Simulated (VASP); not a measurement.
Wanted: the native input for a VASP 6.6.1 run.

```
Task                   : single point
Functional             : r2SCAN
Potentials or basis    : VASP PAW PBE potentials, release 64 (B, As)
Cutoff                 : 460 eV
k mesh                 : 6 × 6 × 1
Occupations            : gaussian, width 0.001 eV
Spin                   : no spin polarisation
Dipole correction      : yes
Further INCAR settings : ALGO = Normal; EDIFF = 1e-06; NBANDS = 11
```

System: BAs, a slab with vacuum.

```
CELL_PARAMETERS angstrom
3.36571 0.00000 0.00000
-1.68285 2.91479 0.00000
0.00000 0.00000 24.60000
ATOMIC_POSITIONS crystal
B 0.33333 0.66667 0.33333
As 0.66667 0.33333 0.33334
```

The input as run:

POSCAR

```
BAs
1.0
    3.3657095623      0.0000000000      0.0000000000
   -1.6828547811      2.9147899827      0.0000000000
    0.0000000000      0.0000000000     24.6000000000
B As
1 1
Direct
    0.3333333333      0.6666666667      0.3333307616
    0.6666666667      0.3333333333      0.3333359051
```

INCAR.step1

```
SYSTEM = BAs
PREC     = Accurate       ! precision mode
ENCUT    = 460            ! plane-wave cutoff, eV
ISMEAR   = 0              ! smearing method
SIGMA    = 0.001          ! smearing width, eV
LREAL    = .False.        ! projectors in reciprocal space
LASPH    = .True.         ! aspherical terms in the spheres
NELM     = 120            ! most SCF steps
LDIPOL   = .True.       
IDIPOL   = 3            
DIPOL    = 0.5 0.5 0.333
NBANDS   = 11             ! bands
GGA      = PE             ! functional
ALGO     = Normal         ! electronic algorithm
EDIFF    = 1E-5           ! SCF threshold, eV
LWAVE    = .True.         ! write WAVECAR
LCHARG   = .False.        ! write CHGCAR
GGA_COMPAT= .False.      
NELMDL   = -8
```

INCAR.step2

```
SYSTEM = BAs
PREC     = Accurate       ! precision mode
ENCUT    = 460            ! plane-wave cutoff, eV
EDIFF    = 1E-6           ! SCF threshold, eV
ISMEAR   = 0              ! smearing method
SIGMA    = 0.001          ! smearing width, eV
LREAL    = .False.        ! projectors in reciprocal space
LASPH    = .True.         ! aspherical terms in the spheres
NELM     = 120            ! most SCF steps
ALGO     = Normal         ! electronic algorithm
ISIF     = 2              ! what is computed and relaxed
LWAVE    = .False.        ! write WAVECAR
LCHARG   = .False.        ! write CHGCAR
LDIPOL   = .True.       
IDIPOL   = 3            
DIPOL    = 0.5 0.5 0.333
METAGGA  = R2SCAN         ! meta-GGA
LMIXTAU  = .True.       
NBANDS   = 11             ! bands
ISTART   = 1            
GGA_COMPAT= .False.
```

KPOINTS

```
Automatic mesh
0
Gamma
  6 6 1
  0 0 0
```

Potentials or basis: VASP PAW PBE potentials, release 64 (B, As).

Command:

```bash
$ cat potpaw_PBE.64/B/POTCAR potpaw_PBE.64/As/POTCAR > POTCAR
$ cp INCAR.step1 INCAR
$ mpirun -np 1 vasp_std > vasp.out
$ cp INCAR.step2 INCAR
$ mpirun -np 1 vasp_std > vasp.out
```

Results of the run:

The band gap on the k mesh is 0.97 eV.

Run time: 79 s on 1 thread of Intel(R) Xeon(R) Platinum 8375C CPU @ 2.90GHz (Ice Lake) (shared host), peak memory 0.34 GiB.
